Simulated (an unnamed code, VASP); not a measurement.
Rb3W in VASP and in the unnamed code

```
Rb W
1.0
     5.69358    0.00000    0.00000
     0.00000    5.69358    0.00000
     0.00000    0.00000    5.69358
Rb W
3 1
Direct
  0.00000 0.50000 0.50000
  0.50000 0.00000 0.50000
  0.50000 0.50000 0.00000
  0.00000 0.00000 0.00000
```

Alike in both runs: task relaxation of cell and atoms; functional PBE; k mesh 8 × 8 × 8; occupations gaussian, width 0.1 eV; no spin polarisation.

|  | VASP | unnamed code |
| --- | --- | --- |
| version | VASP 6.6.1 | unnamed code |
| potentials or method | VASP PAW PBE potentials, release 64 (Rb_sv, W_sv) | scalar-relativistic, plane waves, PAW |
| plane-wave cutoff (eV) | 600 | 420 |
| valence electrons in the cell | 41 | 41 |

VASP gave:

| Property | Result |
| --- | --- |
| gap on the k mesh at the Fermi level, each at its own relaxed structure (eV) | none |
| relaxed volume (Å³/atom) | 47.21 |
| relaxed length of the cell vector where the two differ most in proportion (Å) | 5.737 |

Q: Estimate the unnamed code's values.

A: gap on the k mesh at the Fermi level, each at its own relaxed structure (eV): none; relaxed volume (Å³/atom): 47.15; relaxed length of the cell vector where the two differ most in proportion (Å): 5.735.

A gap of «none» marks a metal or a gap that the smearing closes.

Spin-orbit coupling is off throughout.

Time and hardware:

- unnamed code: 32 s of wall time on 1 thread of an Arm Neoverse V2, started by `dft run input.yaml --threads 1 --pin off --max-ram 2560MiB --backend cpu --events-out ev --progress --plain --runs-dir out`.

Each run was timed once on a shared host, so it is rough. The unnamed code's time covers its whole relaxation, of 4 steps. The unnamed code was a development build.
